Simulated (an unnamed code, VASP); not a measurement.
Two plane-wave programs on Yb

```
Yb
1.0
     3.96495    0.01984   -0.15820
    -1.96529    3.34248    0.05499
    -0.26039   -0.04582    6.32221
Yb
2
Cartesian
  -0.0627 2.2221 1.5467
  1.7930 1.0834 4.6403
```

Alike in both runs: task single point; functional LDA; k mesh 6 × 6 × 3; occupations fermi-dirac, width 0.1 eV; no spin polarisation.

|  | VASP | unnamed code |
| --- | --- | --- |
| version | VASP 6.6.1 | unnamed code |
| potentials or method | VASP PAW PBE potentials, release 64 (Yb), cutoff 520 eV | plane waves, PAW |
| valence electrons in the cell | 48 | 48 |

The unnamed code gave:

```
pressure (GPa)                                                : -4.4
traceless stress, the component that is largest in VASP (GPa) : 0.60
rms of the force components (eV/Å)                            : 0.004
```

Problem. Estimate VASP's values.

Solution. Pressure (GPa): -4.7; traceless stress, the component that is largest in VASP (GPa): 0.62; rms of the force components (eV/Å): 0.004.

VASP's potentials were made for PBE, not for LDA. LDA's correlation is that of Perdew and Zunger in VASP and of Perdew and Wang (1992) in the unnamed code. Atom by atom the forces differ by 0.000 eV/Å (rms over components). The unnamed code's warnings: stress scf threshold loose.

Neither program's run includes spin-orbit coupling.
